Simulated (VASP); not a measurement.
Write the native input for VASP 6.6.1 that does the following.

```
Task                   : single point
Functional             : LDA
Potentials or basis    : VASP PAW LDA potentials, release 64 (Os, Ga_d)
Cutoff                 : 520 eV
k mesh                 : 4 × 4 × 3
Occupations            : fermi-dirac, width 0.05 eV
Spin                   : no spin polarisation
Dipole correction      : no
Further INCAR settings : ALGO = Normal; EDIFF = 1e-06; NBANDS = 38
```

The structure of GaOs2 lies in POSCAR:

```
GaOs2
1.0
    2.2483237900      3.8942069900      0.0000000000
   -2.2483237900      3.8942069900      0.0000000000
    0.0000000000      0.0000000000      5.4837173700
Os Ga
4 2
Direct
    0.3352288085      0.3325525926      0.7494500031
    0.6671825901      0.6654782092      0.2477071498
   -0.0011557823      0.0007220611      0.0009818157
   -0.0019025806      0.0009075128      0.5025415816
    0.3361635501      0.3332867402      0.2500708748
    0.6652282976      0.6680125941      0.7480726528
```

The input as run:

INCAR

```
SYSTEM = GaOs2
PREC = Accurate
ENCUT = 520
EDIFF = 1E-6
ISMEAR = -1
SIGMA = 0.05
LREAL = .False.
LASPH = .True.
NELM = 100
ALGO = Normal
ISIF = 2
LWAVE = .False.
LCHARG = .True.
LELF = .True.
LVHAR = .True.
NBANDS = 38
```

KPOINTS

```
Automatic mesh
0
Gamma
  4 4 3
  0 0 0
```

Potentials or basis: VASP PAW LDA potentials, release 64 (Os, Ga_d).

Command:

```sh
$ cat potpaw_LDA.64/Os/POTCAR potpaw_LDA.64/Ga_d/POTCAR > POTCAR
$ mpirun -np 1 vasp_std > vasp.out
```

Results of the run:

- Pressure: -30.9 GPa
- Largest force: 0.126 eV/Å
- Band gap on the k mesh: zero (band 29 reaches 7.24 eV, above the bottom of band 30 at 6.82 eV)

Caveat: the k points lie up to 0.40 Å⁻¹ apart; spin-orbit coupling is left out, which moves the levels of the heavy elements.

It took 47 s on 1 thread of Intel(R) Xeon(R) 6975P-C (Granite Rapids), with other jobs on the host, peak memory 0.23 GiB.
